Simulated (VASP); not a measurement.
A run of VASP 6.6.1:

The input INCAR:

```
ALGO     = Fast           # electronic algorithm
EDIFF    = 1E-6           # SCF threshold, eV
ENCUT    = 520            # plane-wave cutoff, eV
ISIF     = 2              # what is computed and relaxed
ISMEAR   = 0              # smearing method
LASPH    = T              # aspherical terms in the spheres
LCHARG   = F              # write CHGCAR
LREAL    = F              # projectors in reciprocal space
LWAVE    = F              # write WAVECAR
NBANDS   = 11             # bands
NELM     = 100            # most SCF steps
PREC     = Accurate       # precision mode
SIGMA    = 0.15           # smearing width, eV
```

KPOINTS

```
k-points
0
Gamma
  16 16 16
```

POSCAR

```
Ca
1.0
   -2.1280000000      2.1280000000      2.1840000000
    2.1280000000     -2.1280000000      2.1840000000
    2.1280000000      2.1280000000     -2.1840000000
Ca
1
Direct
    0.0000000000      0.0000000000      0.0000000000
```

Potentials or basis: VASP PAW LDA potentials, release 64 (Ca_sv).

Launch:

```sh
$ cat potpaw_LDA.64/Ca_sv/POTCAR > POTCAR
$ mpirun -np 1 vasp_std > vasp.out
```

Hardware: 1 thread of AMD EPYC 9R45 96-Core Processor (Zen 5), with other jobs on the host.

Question: How long does it take, and how much memory?

Answer: Run time: 66 s on 1 thread of AMD EPYC 9R45 96-Core Processor (Zen 5), with other jobs on the host, peak memory 0.23 GiB. Counts: scf iterations 12, k points 349.
